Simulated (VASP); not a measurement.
Here is a VASP 6.6.1 calculation.

INCAR

```
SYSTEM = Mg3Si
  PREC = Accurate
  ENCUT = 600
  EDIFF = 1E-6
  ISMEAR = -1
  SIGMA = 0.05
  LREAL = .False.
  LASPH = .True.
  NELM = 120
  ALGO = Normal
  ISIF = 2
  LWAVE = .False.
  LCHARG = .False.
  GGA = PS
  NBANDS = 13
  GGA_COMPAT = .False.
```

KPOINTS

```
Automatic mesh
0
Gamma
  9 6 5
  0 0 0
```

Contents of POSCAR:

```
Mg3Si
1.0
    3.1062621058      0.0000000000      0.0000000000
    0.0000000000      4.9020689080      0.0000000000
    0.0000000000      0.0000000000      5.1614612042
Si Mg
1 3
Direct
    0.5000000000      0.0000000000      0.1643670000
    0.5000000000      0.5000000000      0.8413820000
    0.0000000000      0.5000000000      0.3264760000
    0.0000000000      0.0000000000      0.6677750000
```

Potentials or basis: VASP PAW PBE potentials, release 64 (Si, Mg).

The run is started by

```bash
$ cat potpaw_PBE.64/Si/POTCAR potpaw_PBE.64/Mg/POTCAR > POTCAR
$ mpirun -np 1 vasp_std > vasp.out
```

**Question.** What does it give for the largest force?

**Answer.** 0.033 eV/Å.

**Question.** Estimate the pressure.

**Answer.** -0.3 GPa.

**Question.** Predict the band gap on the k mesh.

**Answer.** Zero (bands 5 and 6 overlap by 2.92 eV).

Stress tensor (GPa, compression positive):
```
-0.67  0.00  0.00
 0.00 -0.55  0.00
 0.00  0.00  0.34
```

Caveat: the PAW data sets were made with another functional, which shifts forces and pressure a little.

Time and hardware: the PBEsol single point behind this (4 atoms in its input) took 53 s (wall time) on one MPI rank of Intel Xeon 8481C. The host was shared with other jobs, which can slow a run.
